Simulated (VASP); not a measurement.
Wanted: the native input for a VASP 6.6.1 run.

```
Task                   : relaxation of cell and atoms
Functional             : LDA
Potentials or basis    : VASP PAW LDA potentials, release 64 (Na_pv)
Cutoff                 : 500 eV
k mesh                 : 7 × 7 × 8
Occupations            : gaussian, width 0.1 eV
Spin                   : no spin polarisation
Dipole correction      : no
Further INCAR settings : ALGO = Normal; EDIFF = 1e-07; IBRION = 2; EDIFFG = -0.01; NSW = 80; ISIF = 3
```

The structure of Na lies in POSCAR:

```
Na
1.0
   -1.8882910800      1.8882910800      2.6372766800
    1.8882910800     -1.8882910800      2.6372766800
    1.8882910800      1.8882910800     -2.6372766800
Na
1
Direct
    0.0000000000      0.0000000000      0.0000000000
```

One way to write it, as run:

INCAR

```
ALGO = Normal
EDIFF = 1E-7
EDIFFG = -0.01
ENCUT = 500
GGA_COMPAT = F
IBRION = 2
ISIF = 3
ISMEAR = 0
LASPH = T
LCHARG = F
LREAL = F
LWAVE = F
NELM = 120
NELMIN = 4
NSW = 80
PREC = Accurate
SIGMA = 0.1
```

KPOINTS

```
k-points
0
Gamma
  7 7 8
```

Potentials or basis: VASP PAW LDA potentials, release 64 (Na_pv).

Command:

```bash
$ cat potpaw_LDA.64/Na_pv/POTCAR > POTCAR
$ mpirun -np 1 vasp_std > vasp.out
```

Results of the run:

```json
{"Relaxed volume": "33.26 Å³/atom", "Relaxed cell": "a = 3.632 Å, b = 3.632 Å, c = 3.632 Å, α = 121.18°, β = 121.18°, γ = 87.97°", "Space group after relaxing (to 0.1 Å)": "I4/mmm (No. 139)", "Energy gained by relaxing": "14.4 meV/atom", "Ionic steps": "10", "Pressure after relaxing": "0.0 GPa", "Band gap on the k mesh": "zero (an odd number of electrons rules out a gap without spin polarisation)"}
```

Run time: 120 s on 1 thread of Intel Xeon 8481C, with other jobs on the host, peak memory 0.15 GiB.
